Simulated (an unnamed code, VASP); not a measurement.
# One calculation of Si, two programs

```xyz
8
Lattice="5.1527 0.0098 -0.0091 0.0098 5.0379 -0.0302 -0.0091 -0.0302 5.1204" Properties=species:S:1:pos:R:3 pbc="T T T"
Si    0.0691    0.0180    0.0191
Si   -0.0301   -0.0101    2.5050
Si    0.0178    2.5711   -0.0134
Si   -0.0301    2.4888    2.5813
Si    2.6448    5.0662   -0.1044
Si    2.5389    4.9672    2.5852
Si    2.5217    2.5105   -0.0209
Si    2.5942    2.4992    2.5498
```

Change from the starting cell: cell x8, atoms moved at random (sigma 0.05 Å) and cell strained at random (1.5 %), then relaxed without symmetry.

Alike in both runs: task relaxation of cell and atoms; functional PBE; k mesh 4 × 4 × 4; occupations gaussian, width 0.2 eV; no spin polarisation.

|  | VASP | unnamed code |
| --- | --- | --- |
| version | VASP 6.6.1 | unnamed code |
| potentials or method | VASP PAW PBE potentials, release 64 (Si) | scalar-relativistic, plane waves, PAW |
| plane-wave cutoff (eV) | 600 | 420 |
| valence electrons in the cell | 32 | 32 |

```csv
,VASP,unnamed code,unnamed code less VASP
"gap on the k mesh at the Fermi level, each at its own relaxed structure (eV)",none,none,-
relaxed volume (Å³/atom),14.96,15.29,+0.330
relaxed length of the cell vector where the two differ most in proportion (Å),4.503,4.586,+0.0834
```

A gap of «none» marks a metal or a gap that the smearing closes.

How long it took:

|  | VASP | unnamed code |
| --- | --- | --- |
| wall time | not given | 7.4 min |
| run on | 1 core | 1 thread |
| processor | Intel Xeon Platinum 8259CL (Skylake/Cascade Lake) | Intel Xeon at 2.5 GHz (Skylake/Cascade Lake) |
| launch command | `mpirun -np 1 vasp_std > vasp.out` | `dft run input.yaml --threads 1 --pin off --max-ram 2560MiB --backend cpu --events-out ev --progress --plain --runs-dir out` |

Each time is that of a single run on a host shared with other jobs, which can slow it. The unnamed code's time covers its whole relaxation, of 25 steps. The unnamed code was a development build. These times show the scale of the cost.
